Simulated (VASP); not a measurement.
# SiC (P6_3mc) in VASP: notebook

Runs on SiC. Level: r2SCAN. Tasks: relaxation of the atoms.

All numbers are computed with VASP 6.6.1; they aren't measurements. Logs are shortened: lines on timing, memory, paths and dates and some standing lists are left out, and cuts for length are marked.

## Step 1: The cell of the first run

The structure is hexagonal, space group P6_3mc (No. 186). The conventional cell has a = 3.075 Å, b = 3.075 Å, c = 5.023 Å, α = 90.00°, β = 90.00°, γ = 120.00°. Within 2.5 Å of Si (site symmetry 3m) lie 4 C at 1.88 to 1.89 Å. Within 2.5 Å of C (site symmetry 3m) lie 4 Si at 1.88 to 1.89 Å.

## Step 2: Relaxation of the atoms, r2SCAN (z stretched by -0.5 %, x and y held)

POSCAR reads:

```
SiC
1.0
    3.0753362880      0.0000000000      0.0000000000
   -1.5376681440      2.6633193506      0.0000000000
    0.0000000000      0.0000000000      5.0229757377
Si C
2 2
Direct
    0.3333333333      0.6666666667      0.0045985930
    0.6666666667      0.3333333333      0.5045985930
    0.3333333333      0.6666666667      0.3804014070
    0.6666666667      0.3333333333      0.8804014070
```

INCAR.step1 reads:

```
PREC = Accurate
ENCUT = 580
ISMEAR = 0
SIGMA = 0.01
LREAL = F
LASPH = T
NELM = 120
GGA = PE
ALGO = Normal
EDIFF = 1E-5
LWAVE = T
LCHARG = F
GGA_COMPAT = F
IBRION = 2
EDIFFG = -0.01
NELMIN = 4
NSW = 100
```

INCAR.step2 reads:

```
PREC = Accurate
ENCUT = 580
EDIFF = 1E-7
ISMEAR = 0
SIGMA = 0.01
LREAL = F
LASPH = T
NELM = 120
ALGO = Normal
ISIF = 2
LWAVE = F
LCHARG = F
METAGGA = R2SCAN
LMIXTAU = T
IBRION = 2
NSW = 50
EDIFFG = -0.002
ISTART = 1
GGA_COMPAT = F
NELMIN = 4
```

KPOINTS reads:

```
Automatic mesh
0
Gamma
  8 8 6
```

Potentials or basis: VASP PAW PBE potentials, release 64 (Si, C).

Run with:

```sh
cat potpaw_PBE.64/Si/POTCAR potpaw_PBE.64/C/POTCAR > POTCAR
cp INCAR.step1 INCAR
mpirun -np 1 vasp_std > vasp.out
cp INCAR.step2 INCAR
mpirun -np 1 vasp_std > vasp.out
```

OUTCAR:

```text
PREC = Accurate
   ENCUT = 580
   EDIFF = 1E-7
   ISMEAR = 0
   LREAL = F
   LASPH = T
   NELM = 120
   ISIF = 2
   METAGGA = R2SCAN
   IBRION = 2
   NSW = 50
   EDIFFG = -0.002
   ISTART = 1
   NELMIN = 4

 ion  position               nearest neighbor table
   1  0.333  0.667  0.005-   4 1.88   4 1.88   4 1.88   3 1.89   2 3.08   2 3.08   2 3.08   2 3.08
                             2 3.08   2 3.08
   2  0.667  0.333  0.505-   3 1.88   3 1.88   3 1.88   4 1.89   1 3.08   1 3.08   1 3.08   1 3.08
                             1 3.08   1 3.08
   3  0.333  0.667  0.380-   2 1.88   2 1.88   2 1.88   1 1.89
   4  0.667  0.333  0.880-   1 1.88   1 1.88   1 1.88   2 1.89

  LATTYP: Found a hexagonal cell.
 ALAT       =     3.0753362880
 C/A-ratio  =     1.6333094229

  Lattice vectors:

 A1 = (   3.0753362880,   0.0000000000,   0.0000000000)
 A2 = (  -1.5376681440,   2.6633193506,   0.0000000000)
 A3 = (   0.0000000000,   0.0000000000,   5.0229757377)

Analysis of symmetry for initial positions (statically):
=====================================================================
 Subroutine PRICEL returns:
 Original cell was already a primitive cell.

 Routine SETGRP: Setting up the symmetry group for a
 hexagonal supercell.

 Subroutine GETGRP returns: Found 12 space group operations
 (whereof  6 operations were pure point group operations)
 out of a pool of 24 trial point group operations.

The static configuration has the point symmetry C_3v.
 The point group associated with its full space group is C_6v.

Analysis of symmetry for dynamics (positions and initial velocities):
=====================================================================
 Subroutine PRICEL returns:
 Original cell was already a primitive cell.

 Routine SETGRP: Setting up the symmetry group for a
 hexagonal supercell.

 Subroutine GETGRP returns: Found 12 space group operations
 (whereof  6 operations were pure point group operations)
 out of a pool of 24 trial point group operations.

The dynamic configuration has the point symmetry C_3v.
 The point group associated with its full space group is C_6v.

 Subroutine INISYM returns: Found 12 space group operations
 (whereof  6 operations are pure point group operations),
 and found     1 'primitive' translations

----------------------------------------------------------------------------------------

                                     Primitive cell

  volume of cell :      41.1412

  direct lattice vectors                    reciprocal lattice vectors
     3.075336288  0.000000000  0.000000000     0.325167691  0.187735654  0.000000000
    -1.537668144  2.663319351  0.000000000     0.000000000  0.375471308  0.000000000
     0.000000000  0.000000000  5.022975738     0.000000000  0.000000000  0.199085174

  length of vectors
     3.075336288  3.075336288  5.022975738     0.375471308  0.375471308  0.199085174

  position of ions in fractional coordinates (direct lattice)
     0.333333333  0.666666667  0.004598593
     0.666666667  0.333333333  0.504598593
     0.333333333  0.666666667  0.380401407
     0.666666667  0.333333333  0.880401407

  ion indices of the primitive-cell ions
   primitive index   ion index
                 1           1
                 2           2
                 3           3
                 4           4

----------------------------------------------------------------------------------------

 KPOINTS: Automatic mesh

Automatic generation of k-mesh.
 Grid dimensions read from file:
 generate k-points for:    8    8    6

 Generating k-lattice:

  Cartesian coordinates                     Fractional coordinates (reciprocal lattice)
     0.040645961  0.023466957  0.000000000     0.125000000  0.000000000  0.000000000
     0.000000000  0.046933913  0.000000000     0.000000000  0.125000000  0.000000000
     0.000000000  0.000000000  0.033180862     0.000000000  0.000000000  0.166666667

  Length of vectors
     0.046933913  0.046933913  0.033180862

  Shift w.r.t. Gamma in fractional coordinates (k-lattice)
     0.000000000  0.000000000  0.000000000

 Subroutine IBZKPT returns following result:
 ===========================================

 Found     40 irreducible k-points:

 Following reciprocal coordinates:
            Coordinates               Weight
  0.000000  0.000000  0.000000      1.000000
  0.125000  0.000000  0.000000      6.000000
  0.250000  0.000000  0.000000      6.000000
  0.375000  0.000000  0.000000      6.000000
  0.500000  0.000000  0.000000      3.000000
  0.125000  0.125000  0.000000      6.000000
[... 16 lines left out ...]
  0.250000  0.000000  0.333333     12.000000
  0.375000  0.000000  0.333333     12.000000
 [... further k-points ...]
   k-points           NKPTS =     40   k-points in BZ     NKDIM =     40   number of bands    NBANDS=     12
   number of dos      NEDOS =    301   number of ions     NIONS =      4
   total plane-waves  NPLWV =  23040
   dimension x,y,z NGX =    24 NGY =   24 NGZ =   40
   dimension x,y,z NGXF=    48 NGYF=   48 NGZF=   80
   ions per type =               2   2
   NGX,Y,Z   is equivalent  to a cutoff of  12.97, 12.97, 13.24 a.u.
   NGXF,Y,Z  is equivalent  to a cutoff of  25.95, 25.95, 26.48 a.u.
 SYSTEM =  unknown system
   PREC   = accura    normal or accurate (medium, high low for compatibility)
   ISTART =      1    job   : 0-new  1-cont  2-samecut
   ICHARG =      0    charge: 1-file 2-atom 10-const
   ISPIN  =      1    spin polarized calculation?
   LNONCOLLINEAR =      F non collinear calculations
   LSORBIT =      F    spin-orbit coupling
   LASPH  =      T    aspherical Exc in radial PAW
   ENCUT  =  580.0 eV  42.63 Ry    6.53 a.u.   6.04  6.04  9.86*2*pi/ulx,y,z
   NELM   =    120;   NELMIN=  4; NELMDL=  0     # of ELM steps
   EDIFF  = 0.1E-06   stopping-criterion for ELM
   LREAL  =      F    real-space projection
   EDIFFG = -.2E-02   stopping-criterion for IOM
   NSW    =     50    number of steps for IOM
   IBRION =      2    ionic relax: 0-MD 1-quasi-New 2-CG
   NFREE  =      1    steps in history (QN), initial steepest desc. (CG)
   ISIF   =      2    stress and relaxation
   ISYM   =      2    0-nonsym 1-usesym 2-fastsym
   POTIM  = 0.5000    time-step for ionic-motion
   TEBEG  =    0.0;   TEEND  =   0.0 temperature during run
   PSTRESS=    0.0 pullay stress
   NELECT =      16.0000    total number of electrons
   NUPDOWN=      -1.0000    fix difference up-down
   EMIN   =  10.00;   EMAX   =-10.00  energy-range for DOS
   EFERMI =   0.00;   METHOD = LEGACY
   ISMEAR =     0;   SIGMA  =   0.01  broadening in eV -4-tet -1-fermi 0-gaus
   EFERMI_NEDOS =   21; number of points for ismear=-14 and -15
   IALGO  =     38    algorithm
   IMIX   =      4    mixing-type and parameters
     AMIX     =   0.40;   BMIX     =  1.00
     AMIX_MAG =   1.60;   BMIX_MAG =  1.00
  volume/ion in A,a.u.               =      10.29        69.41
  Fermi-wavevector in a.u.,A,eV,Ry     =   1.194967  2.258160 19.428381  1.427946
  Thomas-Fermi vector in A             =   2.330944
   LORBIT       =      0    0 simple, 1 ext, 2 COOP (PROOUT), +10 PAW based schemes
   METAGGA = R2SCAN    functional components
   LHFCALC =     F    Hartree Fock is set to
   AEXX    =    0.0000 exact exchange contribution
   IVDW    =     0    specifies the selected vdW correction
   LEPSILON=     F    determine dielectric tensor
   LRPA    =     F    only Hartree local field effects (RPA)
 conjugate gradient relaxation of ions
 non-spin polarized calculation
 Gauss-broadening in eV      SIGMA  =   0.01
  energy-cutoff  :      580.00
  volume of cell :       41.14
 maximum number of plane-waves:      1332
   NGX = 13   NGY = 13   NGZ = 19

--------------------------------------- Ionic step        1  -------------------------------------------

 number of electron      15.9999999 magnetization

 Free energy of the ion-electron system (eV)
  ---------------------------------------------------
  ext. energy  EPLUGINS =         0.00000000
  ---------------------------------------------------
  free energy    TOTEN  =       -38.63754905 eV

  energy without entropy =      -38.63754905  energy(sigma->0) =      -38.63754905

------------------------ aborting loop because EDIFF is reached ----------------------------------------

  FORCE on cell =-STRESS in cart. coord.  units (eV):
  Direction    XX          YY          ZZ          XY          YZ          ZX
  --------------------------------------------------------------------------------------
  -------------------------------------------------------------------------------------
  Total       -0.0422366     -0.0422366      0.7152021      0.0000000      0.0000000      0.0000000
  in kB       -1.6448363     -1.6448363     27.8523883      0.0000000      0.0000000      0.0000000
  external PRESSURE =       8.1875719 kB  Pullay stress =       0.0000000 kB
[... 61 lines left out ...]
  energy  without entropy=      -38.6375875738  energy(sigma->0) =      -38.63758757

--------------------------------------- Ionic step        3  -------------------------------------------

 number of electron      15.9999999 magnetization

 Free energy of the ion-electron system (eV)
  ---------------------------------------------------
  ext. energy  EPLUGINS =         0.00000000
  ---------------------------------------------------
  free energy    TOTEN  =       -38.63766787 eV

  energy without entropy =      -38.63766787  energy(sigma->0) =      -38.63766787

 E-fermi :   8.2457     XC(G=0): -11.9508

 val. band max:        8.1893993230   @ k =   0.0000   0.0000   0.0000
 cond. band min:      11.1369136435   @ k =   0.3750   0.2500   0.0000
 fundamental gap:      2.9475143205
 Fermi energy:         8.2457408996

 k-point     1 :       0.0000    0.0000    0.0000
  band No.  band energies     occupation
      1      -8.1935      2.00000
      2      -4.5092      2.00000
      3      -0.8019      2.00000
      4       6.7772      2.00000
      5       6.7772      2.00000
      6       8.1237      2.00000
      7       8.1894      2.00000
      8       8.1894      2.00000
      9      13.5426      0.00000
     10      15.1142      0.00000
     11      15.3817      0.00000
     12      15.3817      0.00000
[... 331 lines left out ...]
 k-point    24 :       0.3750    0.0000    0.3333
  band No.  band energies     occupation
      1      -5.3214      2.00000
      2      -3.9877      2.00000
      3       0.3183      2.00000
      4       1.6000      2.00000
      5       4.0370      2.00000
      6       5.3322      2.00000
      7       6.3661      2.00000
      8       6.3983      2.00000
      9      11.8027      0.00000
     10      12.6606      0.00000
     11      14.5387      0.00000
     12      16.1417      0.00000

 [... further k-points ...]

------------------------ aborting loop because EDIFF is reached ----------------------------------------

  FORCE on cell =-STRESS in cart. coord.  units (eV):
  Direction    XX          YY          ZZ          XY          YZ          ZX
  --------------------------------------------------------------------------------------
  -------------------------------------------------------------------------------------
  Total       -0.0188408     -0.0188408      0.6667029      0.0000000      0.0000000      0.0000000
  in kB       -0.7337242     -0.7337242     25.9636631      0.0000000      0.0000000      0.0000000
  external PRESSURE =       8.1654049 kB  Pullay stress =       0.0000000 kB
[... 19 lines left out ...]
  FREE ENERGIE OF THE ION-ELECTRON SYSTEM (eV)
  ---------------------------------------------------
  free  energy   TOTEN  =       -38.6376678733 eV

  energy  without entropy=      -38.6376678733  energy(sigma->0) =      -38.63766787

 reached required accuracy - stopping structural energy minimisation
```

Wall time 2.8 min (1 thread of Oxide Virtual Turin-like, shared host); peak memory 0.14 GiB.

Results:

| Item | Value |
| --- | --- |
| Free energy | -38.6377 eV |
| Energy gained by relaxing | 0.0 meV/atom |
| Ionic steps | 3 |
| Pressure after relaxing | 0.8 GPa |
| Band gap on the k mesh | 2.95 eV (least direct gap 4.45 eV) |

Stress tensor (GPa, compression positive):
```
-0.07  0.00  0.00
 0.00 -0.07  0.00
 0.00  0.00  2.60
```

Step by step:
```
step  energy change (eV)  largest force (eV/Å)  pressure (GPa)
   1              0.0000                0.0474            0.82
   2              0.0000                0.0388            0.82
   3             -0.0001                0.0003            0.82
```

Final structure:
```yaml
crystal:
  lattice:
    - [3.07534, 0.00000, 0.00000]
    - [-1.53767, 2.66332, 0.00000]
    - [0.00000, 0.00000, 5.02298]
  atoms:
    - { symbol: Si, position: [0.33333, 0.66667, 0.00435] }
    - { symbol: Si, position: [0.66667, 0.33333, 0.50435] }
    - { symbol: C, position: [0.33333, 0.66667, 0.38065] }
    - { symbol: C, position: [0.66667, 0.33333, 0.88065] }
```

Caveat: the cell differs from its parent crystal (z stretched by -0.5 %, x and y held); the PAW data sets were made with another functional, which shifts forces and pressure a little. A k mesh can miss the band edges.

## Step 3: Relaxation of the atoms, r2SCAN (z stretched by +0.5 %, x and y held)

Changes to POSCAR since step 2:

```diff
@@ -4,3 +4,3 @@
    -1.5376681440      2.6633193506      0.0000000000
-    0.0000000000      0.0000000000      5.0229757377
+    0.0000000000      0.0000000000      5.0734579059
 Si C
```

INCAR.step1 reads:

```
SYSTEM = SiC
  PREC = Accurate
  ENCUT = 580
  ISMEAR = 0
  SIGMA = 0.01
  LREAL = .False.
  LASPH = .True.
  NELM = 120
  GGA = PE
  ALGO = Normal
  EDIFF = 1E-5
  LWAVE = .True.
  LCHARG = .False.
  GGA_COMPAT = .False.
  IBRION = 2
  EDIFFG = -0.01
  NELMIN = 4
  NSW = 100
```

INCAR.step2 reads:

```
SYSTEM = SiC
  PREC = Accurate
  ENCUT = 580
  EDIFF = 1E-7
  ISMEAR = 0
  SIGMA = 0.01
  LREAL = .False.
  LASPH = .True.
  NELM = 120
  ALGO = Normal
  ISIF = 2
  LWAVE = .False.
  LCHARG = .False.
  METAGGA = R2SCAN
  LMIXTAU = .True.
  IBRION = 2
  NSW = 50
  EDIFFG = -0.002
  ISTART = 1
  GGA_COMPAT = .False.
  NELMIN = 4
```

KPOINTS reads:

```
regular mesh
0
Gamma
  8 8 6
  0 0 0
```

Potentials or basis: VASP PAW PBE potentials, release 64 (Si, C).

Run with:

```sh
cat potpaw_PBE.64/Si/POTCAR potpaw_PBE.64/C/POTCAR > POTCAR
cp INCAR.step1 INCAR
mpirun -np 1 vasp_std > vasp.out
cp INCAR.step2 INCAR
mpirun -np 1 vasp_std > vasp.out
```

Run time: 2.5 min. Hardware: 1 thread of Oxide Virtual Turin-like, shared host; peak memory 0.14 GiB.

The run converged. Its results:

| Item | Value |
| --- | --- |
| Free energy | -38.6373 eV |
| Energy gained by relaxing | 0.0 meV/atom |
| Ionic steps | 3 |
| Pressure after relaxing | -1.4 GPa |
| Band gap on the k mesh | 2.89 eV (least direct gap 4.52 eV) |

Stress tensor (GPa, compression positive):
```
-0.54  0.00  0.00
 0.00 -0.54  0.00
 0.00  0.00 -3.17
```

Final structure:
```
Si C
1.0
     3.07534    0.00000    0.00000
    -1.53767    2.66332    0.00000
     0.00000    0.00000    5.07346
Si C
2 2
Direct
  0.33333 0.66667 0.00482
  0.66667 0.33333 0.50482
  0.33333 0.66667 0.38018
  0.66667 0.33333 0.88018
```

Levels at points of the mesh, in eV from the valence-band top:
```tsv
k point	band 6	band 7	band 8	band 9	band 10	band 11
(0.00, 0.00, 0.00)	-0.16	0.00	0.00	5.41	6.62	7.19
(0.50, 0.00, 0.00)	-3.45	-3.36	-1.27	3.25	4.61	7.42
(0.00, 0.00, 0.50)	-0.73	-0.73	-0.73	6.50	6.50	7.89
(0.50, 0.00, 0.50)	-2.55	-2.47	-2.47	3.68	3.68	5.74
```

Caveat: the cell differs from its parent crystal (z stretched by +0.5 %, x and y held); the PAW data sets were made with another functional, which shifts forces and pressure a little. A k mesh can miss the band edges.

(Part 1 of 2 ends here.)
